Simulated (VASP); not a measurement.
Input of a VASP 6.6.1 run:

INCAR

```
SYSTEM = Ti6O
  ALGO = Normal
  EDIFF = 1E-6
  ENCUT = 520
  GGA = PE
  ISIF = 2
  ISMEAR = 0
  ISPIN = 2
  LASPH = .TRUE.
  LCHARG = .FALSE.
  LMAXMIX = 4
  LORBIT = 11
  LREAL = .FALSE.
  LWAVE = .FALSE.
  MAGMOM = 1 1 1 1 1 1 0
  NBANDS = 52
  NELM = 150
  PREC = Accurate
  SIGMA = 0.1
```

The input KPOINTS:

```
k-points
0
G
  4 4 4
  0 0 0
```

The input POSCAR:

```
Ti6O
1.0
   -3.0260792700      3.0260792700      3.0260792700
    3.0260792700     -3.0260792700      3.0260792700
    3.0260792700      3.0260792700     -3.0260792700
Ti O
6 1
Direct
    0.0000000000      0.3260228700      0.3260228700
    0.0000000000      0.6739771300      0.6739771300
    0.3260228700      0.0000000000      0.3260228700
    0.6739771300      0.0000000000      0.6739771300
    0.3260228700      0.3260228700      0.0000000000
    0.6739771300      0.6739771300      0.0000000000
    0.0000000000      0.0000000000      0.0000000000
```

Potentials or basis: VASP PAW PBE potentials, release 64 (Ti_sv, O).

Command:

```sh
$ cat potpaw_PBE.64/Ti_sv/POTCAR potpaw_PBE.64/O/POTCAR > POTCAR
$ mpirun -np 1 vasp_std > vasp.out
```

Task: Predict the band gap on the k mesh.

Result: Zero (filled and empty bands overlap).

Task: Estimate the net moment.

Result: 0.00 μB per cell.

Task: What does it give for the largest force?

Result: 1.206 eV/Å.

Forces in eV/Å, atoms in the order of the input:
```
Ti   1.206  0.000  0.000
Ti  -1.206  0.000  0.000
Ti   0.000  1.206  0.000
Ti   0.000 -1.206  0.000
Ti   0.000  0.000  1.206
Ti   0.000  0.000 -1.206
O    0.000  0.000  0.000
```

Caveat: the k points lie up to 0.37 Å⁻¹ apart; forces of over 1 eV/Å act on the atoms, so gaps and moduli don't describe the material at rest.

Timing: the PBE single point behind this (7 atoms in its input) needed 3 min (wall time) on one MPI rank of AMD EPYC 7R13. The host was shared with other jobs.
